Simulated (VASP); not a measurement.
# Ta (P-1) in VASP: single point with PBEsol

Aim: the single point of Ta with PBEsol.

Everything below comes from runs of VASP 6.6.1. Logs are shortened: lines on timing, memory, paths and dates and some standing lists are left out, and cuts for length are marked.

### Step 1. The cell of the first run

The typed cell holds 2 atoms: a = 2.900 Å, b = 2.900 Å, c = 5.166 Å, α = 90.00°, β = 90.00°, γ = 120.00°.

### Step 2. Single point, PBEsol (atom 1 (Ta) moved by (-0.225, -0.450) A along x and z)

The input, INCAR:

```
SYSTEM = Ta
  PREC = Accurate
  ENCUT = 520
  EDIFF = 1E-6
  ISMEAR = 0
  SIGMA = 0.15
  LREAL = .False.
  LASPH = .True.
  NELM = 60
  ALGO = Fast
  ISIF = 2
  LWAVE = .False.
  LCHARG = .False.
  GGA = PS
  NBANDS = 18
```

The input, KPOINTS:

```
Automatic mesh
0
Gamma
  18 18 10
  0 0 0
```

The input, POSCAR:

```
Ta
1.0
    2.9003720726      0.0000000000      0.0000000000
   -1.4501860363      2.5117958953      0.0000000000
    0.0000000000      0.0000000000      5.1662740000
Ta
2
Direct
    0.5890904129      0.3333333333      0.6628966059
    0.3333333333      0.6666666667      0.2500000000
```

Potentials or basis: VASP PAW PBE potentials, release 64 (Ta_pv).

Command:

```console
> cat potpaw_PBE.64/Ta_pv/POTCAR > POTCAR
> mpirun -np 1 vasp_std > vasp.out
```

OUTCAR:

```text
SYSTEM = Ta
   PREC = Accurate
   ENCUT = 520
   EDIFF = 1E-6
   ISMEAR = 0
   LREAL = .False.
   LASPH = .True.
   NELM = 60
   ISIF = 2
   GGA = PS

 ion  position               nearest neighbor table
   1  0.589  0.333  0.663-   2 2.60   2 2.72   2 2.84   2 3.38   2 3.47   2 3.56
   2  0.333  0.667  0.250-   1 2.60   1 2.72   1 2.84   1 3.38   1 3.47   1 3.56

  LATTYP: Found a hexagonal cell.
 ALAT       =     2.9003720726
 C/A-ratio  =     1.7812452577

  Lattice vectors:

 A1 = (   2.9003720726,   0.0000000000,   0.0000000000)
 A2 = (  -1.4501860363,   2.5117958953,   0.0000000000)
 A3 = (   0.0000000000,   0.0000000000,   5.1662740000)

Analysis of symmetry for initial positions (statically):
=====================================================================
 Subroutine PRICEL returns:
 Original cell was already a primitive cell.

 Routine SETGRP: Setting up the symmetry group for a
 hexagonal supercell.

 Subroutine GETGRP returns: Found  2 space group operations
 (whereof  1 operations were pure point group operations)
 out of a pool of 24 trial point group operations.

The static configuration has the point symmetry C_1 .
 The point group associated with its full space group is S_2 .

Analysis of symmetry for dynamics (positions and initial velocities):
=====================================================================
 Subroutine PRICEL returns:
 Original cell was already a primitive cell.

 Routine SETGRP: Setting up the symmetry group for a
 hexagonal supercell.

 Subroutine GETGRP returns: Found  2 space group operations
 (whereof  1 operations were pure point group operations)
 out of a pool of 24 trial point group operations.

The dynamic configuration has the point symmetry C_1 .
 The point group associated with its full space group is S_2 .

 Subroutine INISYM returns: Found  2 space group operations
 (whereof  1 operations are pure point group operations),
 and found     1 'primitive' translations

----------------------------------------------------------------------------------------

                                     Primitive cell

  volume of cell :      37.6370

  direct lattice vectors                    reciprocal lattice vectors
     2.900372073  0.000000000  0.000000000     0.344783350  0.199060760  0.000000000
    -1.450186036  2.511795895  0.000000000     0.000000000  0.398121520  0.000000000
     0.000000000  0.000000000  5.166274000     0.000000000  0.000000000  0.193563098

  length of vectors
     2.900372073  2.900372073  5.166274000     0.398121520  0.398121520  0.193563098

  position of ions in fractional coordinates (direct lattice)
     0.589090413  0.333333333  0.662896606
     0.333333333  0.666666667  0.250000000

  ion indices of the primitive-cell ions
   primitive index   ion index
                 1           1
                 2           2

----------------------------------------------------------------------------------------

 KPOINTS: Automatic mesh

Automatic generation of k-mesh.
 Grid dimensions read from file:
 generate k-points for:   18   18   10

 Generating k-lattice:

  Cartesian coordinates                     Fractional coordinates (reciprocal lattice)
     0.019154631  0.011058931  0.000000000     0.055555556  0.000000000  0.000000000
     0.000000000  0.022117862  0.000000000     0.000000000  0.055555556  0.000000000
     0.000000000  0.000000000  0.019356310     0.000000000  0.000000000  0.100000000

  Length of vectors
     0.022117862  0.022117862  0.019356310

  Shift w.r.t. Gamma in fractional coordinates (k-lattice)
     0.000000000  0.000000000  0.000000000

 Subroutine IBZKPT returns following result:
 ===========================================

 Found   1624 irreducible k-points:

 Following reciprocal coordinates:
            Coordinates               Weight
  0.000000  0.000000  0.000000      1.000000
  0.055556  0.000000  0.000000      2.000000
  0.000000  0.055556  0.000000      2.000000
 -0.055556  0.055556  0.000000      2.000000
  0.111111  0.000000  0.000000      2.000000
  0.000000  0.111111  0.000000      2.000000
[... 16 lines left out ...]
  0.444444  0.000000  0.000000      2.000000
  0.000000  0.444444  0.000000      2.000000
 [... further k-points ...]
   k-points           NKPTS =   1624   k-points in BZ     NKDIM =   1624   number of bands    NBANDS=     18
   number of dos      NEDOS =    301   number of ions     NIONS =      2
   total plane-waves  NPLWV =  23040
   dimension x,y,z NGX =    24 NGY =   24 NGZ =   40
   dimension x,y,z NGXF=    48 NGYF=   48 NGZF=   80
   ions per type =               2
   NGX,Y,Z   is equivalent  to a cutoff of  13.76, 13.76, 12.87 a.u.
   NGXF,Y,Z  is equivalent  to a cutoff of  27.51, 27.51, 25.74 a.u.
 SYSTEM =  Ta
   PREC   = accura    normal or accurate (medium, high low for compatibility)
   ISTART =      0    job   : 0-new  1-cont  2-samecut
   ICHARG =      2    charge: 1-file 2-atom 10-const
   ISPIN  =      1    spin polarized calculation?
   LNONCOLLINEAR =      F non collinear calculations
   LSORBIT =      F    spin-orbit coupling
   LASPH  =      T    aspherical Exc in radial PAW
   ENCUT  =  520.0 eV  38.22 Ry    6.18 a.u.   5.39  5.39  9.61*2*pi/ulx,y,z
   NELM   =     60;   NELMIN=  2; NELMDL= -5     # of ELM steps
   EDIFF  = 0.1E-05   stopping-criterion for ELM
   LREAL  =      F    real-space projection
   EDIFFG = 0.1E-04   stopping-criterion for IOM
   NSW    =      0    number of steps for IOM
   IBRION =     -1    ionic relax: 0-MD 1-quasi-New 2-CG
   NFREE  =      0    steps in history (QN), initial steepest desc. (CG)
   ISIF   =      2    stress and relaxation
   ISYM   =      2    0-nonsym 1-usesym 2-fastsym
   POTIM  = 0.5000    time-step for ionic-motion
   TEBEG  =    0.0;   TEEND  =   0.0 temperature during run
   PSTRESS=    0.0 pullay stress
   NELECT =      22.0000    total number of electrons
   NUPDOWN=      -1.0000    fix difference up-down
   EMIN   =  10.00;   EMAX   =-10.00  energy-range for DOS
   EFERMI =   0.00;   METHOD = LEGACY
   ISMEAR =     0;   SIGMA  =   0.15  broadening in eV -4-tet -1-fermi 0-gaus
   EFERMI_NEDOS =   21; number of points for ismear=-14 and -15
   IALGO  =     68    algorithm
   IMIX   =      4    mixing-type and parameters
     AMIX     =   0.40;   BMIX     =  1.00
     AMIX_MAG =   1.60;   BMIX_MAG =  1.00
  volume/ion in A,a.u.               =      18.82       126.99
  Fermi-wavevector in a.u.,A,eV,Ry     =   1.368812  2.586680 25.492516  1.873647
  Thomas-Fermi vector in A             =   2.494743
   LORBIT       =      0    0 simple, 1 ext, 2 COOP (PROOUT), +10 PAW based schemes
   GGA     = PS    functional components
   LHFCALC =     F    Hartree Fock is set to
   AEXX    =    0.0000 exact exchange contribution
   IVDW    =     0    specifies the selected vdW correction
   LEPSILON=     F    determine dielectric tensor
   LRPA    =     F    only Hartree local field effects (RPA)
 non-spin polarized calculation
 RMM-DIIS sequential band-by-band and
 Gauss-broadening in eV      SIGMA  =   0.15
  energy-cutoff  :      520.00
  volume of cell :       37.64
 maximum number of plane-waves:      1039
 NGX is ok and might be reduce to    24

 number of electron      22.0000003 magnetization

 Free energy of the ion-electron system (eV)
  ---------------------------------------------------
  ext. energy  EPLUGINS =         0.00000000
  ---------------------------------------------------
  free energy    TOTEN  =       -23.56781850 eV

  energy without entropy =      -23.53183035  energy(sigma->0) =      -23.54982442

 E-fermi :   5.4519     XC(G=0): -12.3961

 val. band max:        5.4515333325   @ k =  -0.1667  -0.3333  -0.3000
 cond. band min:       5.4520460974   @ k =   0.1111   0.0000   0.0000
 fundamental gap:      0.0005127648
 Fermi energy:         5.4518993382

 k-point     1 :       0.0000    0.0000    0.0000
  band No.  band energies     occupation
      1     -29.4345      2.00000
      2     -28.2665      2.00000
      3     -28.1557      2.00000
      4     -28.1385      2.00000
      5     -28.0673      2.00000
      6     -27.9505      2.00000
[... 10 lines left out ...]
     17      10.1375      0.00000
     18      11.3304      0.00000

 k-point     2 :       0.0556    0.0000    0.0000
  band No.  band energies     occupation
      1     -29.4260      2.00000
      2     -28.2779      2.00000
      3     -28.2186      2.00000
      4     -28.1119      2.00000
      5     -28.0934      2.00000
      6     -27.9579      2.00000
[... 10 lines left out ...]
     17      10.5400      0.00000
     18      11.4158      0.00000

 k-point     3 :       0.0000    0.0556    0.0000
  band No.  band energies     occupation
      1     -29.4250      2.00000
      2     -28.3096      2.00000
      3     -28.1832      2.00000
      4     -28.1189      2.00000
      5     -28.0844      2.00000
      6     -27.9650      2.00000
[... 10 lines left out ...]
     17      10.2909      0.00000
     18      11.6133      0.00000

 k-point     4 :      -0.0556    0.0556    0.0000
  band No.  band energies     occupation
      1     -29.4245      2.00000
      2     -28.3188      2.00000
      3     -28.1757      2.00000
      4     -28.1221      2.00000
      5     -28.0679      2.00000
      6     -27.9773      2.00000
[... 10 lines left out ...]
     17      10.3076      0.00000
     18      11.5106      0.00000

 k-point     5 :       0.1111    0.0000    0.0000
  band No.  band energies     occupation
      1     -29.4019      2.00000
      2     -28.3493      2.00000
      3     -28.2917      2.00000
      4     -28.1738      2.00000
      5     -28.1003      2.00000
      6     -27.9758      2.00000
[... 10 lines left out ...]
     17      11.1609      0.00000
     18      11.7244      0.00000

 k-point     6 :       0.0000    0.1111    0.0000
  band No.  band energies     occupation
      1     -29.3980      2.00000
      2     -28.4207      2.00000
      3     -28.2215      2.00000
      4     -28.1611      2.00000
      5     -28.1012      2.00000
      6     -27.9916      2.00000
[... 10 lines left out ...]
     17      10.5863      0.00000
     18      12.3784      0.00000

 k-point     7 :      -0.1111    0.1111    0.0000
  band No.  band energies     occupation
      1     -29.3961      2.00000
      2     -28.4384      2.00000
      3     -28.2153      2.00000
      4     -28.1407      2.00000
      5     -28.0701      2.00000
      6     -28.0345      2.00000
[... 10 lines left out ...]
     17      10.6275      0.00000
     18      11.9575      0.00000

 k-point     8 :       0.1667    0.0000    0.0000
  band No.  band energies     occupation
      1     -29.3661      2.00000
      2     -28.5058      2.00000
      3     -28.3351      2.00000
      4     -28.2920      2.00000
      5     -28.1067      2.00000
      6     -27.9995      2.00000
[... 10 lines left out ...]
     17      11.4389      0.00000
     18      12.3572      0.00000
[... 229 lines left out ...]
     17      11.3265      0.00000
     18      12.6406      0.00000

 k-point    20 :       0.3889    0.0000    0.0000
  band No.  band energies     occupation
      1     -29.2848      2.00000
      2     -29.1986      2.00000
      3     -28.7115      2.00000
      4     -28.5078      2.00000
      5     -28.2051      2.00000
      6     -28.1029      2.00000
[... 10 lines left out ...]
     17      11.5830      0.00000
     18      12.7419      0.00000

 k-point    21 :       0.0000    0.3889    0.0000
  band No.  band energies     occupation
      1     -29.3013      2.00000
      2     -29.2270      2.00000
      3     -28.6638      2.00000
      4     -28.4404      2.00000
      5     -28.2704      2.00000
      6     -28.1167      2.00000
[... 10 lines left out ...]
     17      11.1665      0.00000
     18      12.7755      0.00000

 k-point    22 :      -0.3889    0.3889    0.0000
  band No.  band energies     occupation
      1     -29.3629      2.00000
      2     -29.1749      2.00000
      3     -28.5749      2.00000
      4     -28.4718      2.00000
      5     -28.2638      2.00000
      6     -28.1786      2.00000
[... 10 lines left out ...]
     17      11.3796      0.00000
     18      12.6147      0.00000

 k-point    23 :       0.4444    0.0000    0.0000
  band No.  band energies     occupation
      1     -29.3124      2.00000
      2     -29.2785      2.00000
      3     -28.7315      2.00000
      4     -28.5288      2.00000
      5     -28.2242      2.00000
      6     -28.1187      2.00000
[... 10 lines left out ...]
     17      11.7694      0.00000
     18      12.6252      0.00000

 k-point    24 :       0.0000    0.4444    0.0000
  band No.  band energies     occupation
      1     -29.3510      2.00000
      2     -29.2913      2.00000
      3     -28.6654      2.00000
      4     -28.4499      2.00000
      5     -28.3102      2.00000
      6     -28.1363      2.00000
[... 10 lines left out ...]
     17      11.8123      0.00000
     18      12.7845      0.00000

 [... further k-points ...]

------------------------ aborting loop because EDIFF is reached ----------------------------------------

  FORCE on cell =-STRESS in cart. coord.  units (eV):
  Direction    XX          YY          ZZ          XY          YZ          ZX
  --------------------------------------------------------------------------------------
  -------------------------------------------------------------------------------------
  Total        1.9405166      1.9655784      1.7580832     -1.1316103     -0.4236091     -0.8874348
  in kB       82.6061620     83.6730234     74.8401245    -48.1716997    -18.0326857    -37.7773538
  external PRESSURE =      80.3731033 kB  Pullay stress =       0.0000000 kB

 VOLUME and BASIS-vectors are now :
 -----------------------------------------------------------------------------
  energy-cutoff  :      520.00
  volume of cell :       37.64
      direct lattice vectors                 reciprocal lattice vectors
     2.900372073  0.000000000  0.000000000     0.344783350  0.199060760  0.000000000
    -1.450186036  2.511795895  0.000000000     0.000000000  0.398121520  0.000000000
     0.000000000  0.000000000  5.166274000     0.000000000  0.000000000  0.193563098

 POSITION                                       TOTAL-FORCE (eV/Angst)
 -----------------------------------------------------------------------------------
      1.22519      0.83727      3.42471        -0.423397     -0.350194      3.895589
     -0.00000      1.67453      1.29157         0.423397      0.350194     -3.895589
 -----------------------------------------------------------------------------------
    total drift:                               -0.000003     -0.000000      0.000001

  FREE ENERGIE OF THE ION-ELECTRON SYSTEM (eV)
  ---------------------------------------------------
  free  energy   TOTEN  =       -23.5678184985 eV

  energy  without entropy=      -23.5318303464  energy(sigma->0) =      -23.54982442
```

Wall time 6 min (1 thread of Intel Xeon 6975P-C (Granite Rapids), shared host); peak memory 0.91 GiB.

Results:

| Item | Value |
| --- | --- |
| Free energy | -23.5678 eV |
| Pressure | 8.0 GPa |
| Largest force | 3.934 eV/Å |
| Band gap on the k mesh | zero (bands 11 and 12 overlap by 1.77 eV) |

Forces in eV/Å, atoms in the order of the input:
```
Ta  -0.423 -0.350  3.896
Ta   0.423  0.350 -3.896
```

Levels at points of the mesh, in eV from the Fermi level:
```
           k point  band 8  band 9  band 10  band 11  band 12  band 13  band 14  band 15
(0.00, 0.00, 0.00)   -5.20   -1.21     0.01     0.21     0.44     0.72     1.47     2.53
(0.50, 0.00, 0.00)   -4.45   -3.68    -0.11     0.06     0.48     1.16     5.66     6.37
(0.00, 0.50, 0.00)   -4.25   -3.31    -0.32    -0.19     0.07     1.09     5.24     6.15
(0.50, 0.50, 0.00)   -4.02   -2.93    -0.81    -0.55     0.27     0.77     5.50     5.98
(0.00, 0.00, 0.50)   -5.93   -2.49     0.03     0.07     0.12     0.36     0.97     3.15
(0.50, 0.00, 0.50)   -4.27   -3.26    -1.49     0.76     1.35     1.84     3.67     4.22
(0.00, 0.50, 0.50)   -4.42   -3.13    -1.62     1.05     1.65     1.93     3.54     4.45
(0.50, 0.50, 0.50)   -4.51   -3.06    -1.50     1.09     1.74     1.81     3.87     4.47
```

Caveat: the cell differs from its parent crystal (atom 1 (Ta) moved by (-0.225, -0.450) A along x and z); the cell stands under pressure; the PAW data sets were made with another functional, which shifts forces and pressure a little; spin-orbit coupling is left out, which moves the levels of the heavy elements.
